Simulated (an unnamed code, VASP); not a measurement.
## MgO: VASP beside the unnamed code

The input INCAR:

```
SYSTEM = MgO
PREC     = Accurate       ! precision mode
ENCUT    = 840            ! plane-wave cutoff, eV
EDIFF    = 1E-6           ! SCF threshold, eV
ISMEAR   = 0              ! smearing method
SIGMA    = 0.05           ! smearing width, eV
LREAL    = .FALSE.        ! projectors in reciprocal space
LASPH    = .TRUE.         ! aspherical terms in the spheres
NELM     = 120            ! most SCF steps
ALGO     = Normal         ! electronic algorithm
ISIF     = 2              ! what is computed and relaxed
LWAVE    = .FALSE.        ! write WAVECAR
LCHARG   = .FALSE.        ! write CHGCAR
NBANDS   = 42             ! bands
GGA_COMPAT= .FALSE.
```

File KPOINTS:

```
Automatic mesh
0
G
  6 6 6
  0 0 0
```

Contents of POSCAR:

```
MgO
1.0
    4.1607146133      0.0000000000      0.0000000000
    0.0000000000     -4.1607146133      0.0000000000
    0.0000000000      0.0000000000     -4.1607146133
Mg O
4 4
Direct
   -0.0176746333      1.0176746333      1.1249785309
    0.5000000000      0.5000000000      1.0000000000
    0.5000000000      1.0000000000      0.5000000000
    0.0000000000      0.5000000000      0.5000000000
    0.5000000000      0.0000000000      0.0000000000
    0.0000000000      0.5000000000      0.0000000000
    0.0000000000      0.0000000000      0.5000000000
    0.5000000000      0.5000000000      0.5000000000
```

Input for the unnamed code:

```yaml
crystal:
  lattice:
    - [4.1607146133, 0.0, 0.0]
    - [0.0, -4.1607146133, 0.0]
    - [0.0, 0.0, -4.1607146133]
  atoms:
    - { symbol: Mg, position: [-0.0176746333, 1.0176746333, 1.1249785309] }
    - { symbol: Mg, position: [0.5, 0.5, 1.0] }
    - { symbol: Mg, position: [0.5, 1.0, 0.5] }
    - { symbol: Mg, position: [0.0, 0.5, 0.5] }
    - { symbol: O, position: [0.5, 0.0, 0.0] }
    - { symbol: O, position: [0.0, 0.5, 0.0] }
    - { symbol: O, position: [0.0, 0.0, 0.5] }
    - { symbol: O, position: [0.5, 0.5, 0.5] }
basis:
  ecutwfc: 420
kpoints:
  mp_grid: { grid: [6, 6, 6] }
hamiltonian:
  xc: lda
  pseudopotentials: { kind: paw, paw: { folder: soft_1 } }
scf:
  occupations: { method: gaussian, width: 0.05 }
output:
  forces: true
  stress: true
  eigenvalues: true
```

Alike in both runs: task single point; functional LDA; k mesh 6 × 6 × 6; occupations gaussian, width 0.05 eV; no spin polarisation.

|  | VASP | unnamed code |
| --- | --- | --- |
| version | VASP 6.6.1 | unnamed code |
| potentials or method | VASP PAW LDA potentials, release 64 (Mg_sv, O) | scalar-relativistic, plane waves, PAW |
| plane-wave cutoff (eV) | 840 | 420 |
| valence electrons in the cell | 64 | 64 |

|  | VASP | unnamed code | unnamed code less VASP |
| --- | --- | --- | --- |
| gap on the k mesh at the Fermi level (eV) | 4.92 | 4.91 | -0.008 |
| least direct gap on the mesh (eV) | 4.92 | 4.91 | -0.008 |
| pressure (GPa) | 13.0 | 12.1 | -0.88 |
| traceless stress, the component that is largest in VASP (GPa) | 22.34 | 21.48 | -0.859 |
| rms of the force components (eV/Å) | 3.363 | 3.242 | -0.1208 |

The unnamed code warns that its potentials were made for another functional, while VASP's fit it. LDA's correlation is that of Perdew and Zunger in VASP and of Perdew and Wang (1992) in the unnamed code. Atom by atom the forces differ by 0.123 eV/Å (rms over components).

Cost of the runs:

|  | VASP | unnamed code |
| --- | --- | --- |
| wall time | not given | 17 s |
| run on | 1 core | 2 threads |
| processor | Intel Xeon Platinum 8488C (Sapphire Rapids) | Arm Neoverse N1 |
| launch command | `mpirun -np 1 vasp_std > vasp.out` | `dft run input.yaml --threads 2 --pin off --max-ram 4096MiB --backend cpu --events-out ev --progress --plain --runs-dir out` |

Each run was timed once on a shared host, so it is rough. A run may also have computed things that aren't shown. The unnamed code was a development build.
